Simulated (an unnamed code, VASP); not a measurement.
# One calculation of ZrO2, two programs

```
Zr O
1.0
     3.60103    0.00000    0.00000
     0.00000    3.60103    0.00000
     0.00000    0.00000    5.22718
Zr O
2 4
Direct
  0.00000 0.00000 0.00000
  0.50000 0.50000 0.50000
  0.00000 0.50000 0.19697
  0.00000 0.50000 0.69697
  0.50000 0.00000 0.30303
  0.50000 0.00000 0.80303
```

Alike in both runs: task single point; functional HSE06; k mesh 4 × 4 × 4; no spin polarisation.

```csv
,VASP,unnamed code
version,VASP 6.6.1,unnamed code
potentials or method,"VASP PAW PBE potentials, release 64 (Zr_sv, O)","plane waves, PAW"
plane-wave cutoff (eV),520,420
occupations,"gaussian, width 0.01 eV",fixed
valence electrons in the cell,48,48
```

The unnamed code gave:

```
gap on the k mesh at the Fermi level (eV)                     : 5.71
pressure (GPa)                                                : -2.6
traceless stress, the component that is largest in VASP (GPa) : 0.08
rms of the force components (eV/Å)                            : 0.019
```

Problem. What did VASP give for the same quantities?

Solution. gap on the k mesh at the Fermi level (eV): 5.70; pressure (GPa): -2.1; traceless stress, the component that is largest in VASP (GPa): -0.03; rms of the force components (eV/Å): 0.007.

Atom by atom the forces differ by 0.012 eV/Å (rms over components). The unnamed code's warnings: stress exchange threshold loose, stress scf threshold loose.

The k mesh is coarse, so the values compare programs but aren't converged.

How long it took:

- unnamed code: 29 s of wall time on 1 NVIDIA H100 GPU, with 2 threads of an AMD EPYC 7R13 (Zen 3).

Each run was timed once on a shared host, so it is rough. A run may also have computed things that aren't shown. The unnamed code was a development build.
